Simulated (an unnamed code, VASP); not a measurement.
Given: the input of a run of VASP 6.6.1 on AlP.

File INCAR:

```
ALGO = Normal ; EDIFF = 1E-7
EDIFFG = -0.005 ; ENCUT = 500
GGA = RP ; GGA_COMPAT = F
IBRION = 2 ; ISIF = 3
ISMEAR = -1 ; LASPH = T
LCHARG = F ; LREAL = F
LWAVE = F ; NELM = 120
NELMIN = 4 ; NSW = 80
PREC = Accurate ; SIGMA = 0.05
```

File KPOINTS:

```
k-points
0
Gamma
  8 8 8
```

The input POSCAR:

```
AlP
1.0
    0.0000000000      2.7255000000      2.7255000000
    2.7255000000      0.0000000000      2.7255000000
    2.7255000000      2.7255000000      0.0000000000
P Al
1 1
Direct
    0.7500000000      0.7500000000      0.7500000000
    0.0000000000      0.0000000000      0.0000000000
```

Potentials or basis: VASP PAW PBE potentials, release 64 (P, Al).

Run with:

```console
$ cat potpaw_PBE.64/P/POTCAR potpaw_PBE.64/Al/POTCAR > POTCAR
$ mpirun -np 1 vasp_std > vasp.out
```

Q: Translate it to the unnamed code. Potentials there: all-electron LAPW, scalar-relativistic.

A: As run (the cutoff follows the program's own potentials):

Contents of input.yaml:

```yaml
crystal:
  lattice:
    - [0.0, 2.7255, 2.7255]
    - [2.7255, 0.0, 2.7255]
    - [2.7255, 2.7255, 0.0]
  atoms:
    - { symbol: P, position: [0.75, 0.75, 0.75] }
    - { symbol: Al, position: [0.0, 0.0, 0.0] }
kpoints:
  mp_grid: { grid: [8, 8, 8] }
scf:
  occupations: { method: fermi_dirac, width: 0.05 }
hamiltonian:
  xc: rpbe
  pseudopotentials: { kind: all_electron, lapw: { basis_error: 0.001 } }
output:
  forces: true
  stress: true
relax:
  f_tol: 0.005
  max_steps: 60
  cell: {}
```

Potentials or basis: all-electron LAPW, scalar-relativistic.

Launch:

```sh
$ dft run input.yaml --threads 1 --pin off --max-ram 3072MiB --backend cpu --events-out ev --progress --plain --runs-dir out
```

Both were run:

|  | VASP | unnamed code | unnamed code less VASP |
| --- | --- | --- | --- |
| relaxed volume (Å³/atom) | 21.24 | 21.29 | +0.049 |
| relaxed cell length with the largest relative difference (Å) | 3.916 | 3.919 | +0.0030 |

VASP's potentials were made for PBE, not for RPBE. The unnamed code ran all-electron here, and VASP with PAW potentials.

Cost of the runs:

- unnamed code: 33 s of wall time on 1 thread of an Intel Xeon at 2.5 GHz (Skylake/Cascade Lake), started by `dft run input.yaml --threads 1 --pin off --max-ram 3072MiB --backend cpu --events-out ev --progress --plain --runs-dir out`.

Each run was timed once on a shared host, so it is rough. The unnamed code's time covers its whole relaxation, of 5 steps. The unnamed code was a development build. These times show the scale of the cost.
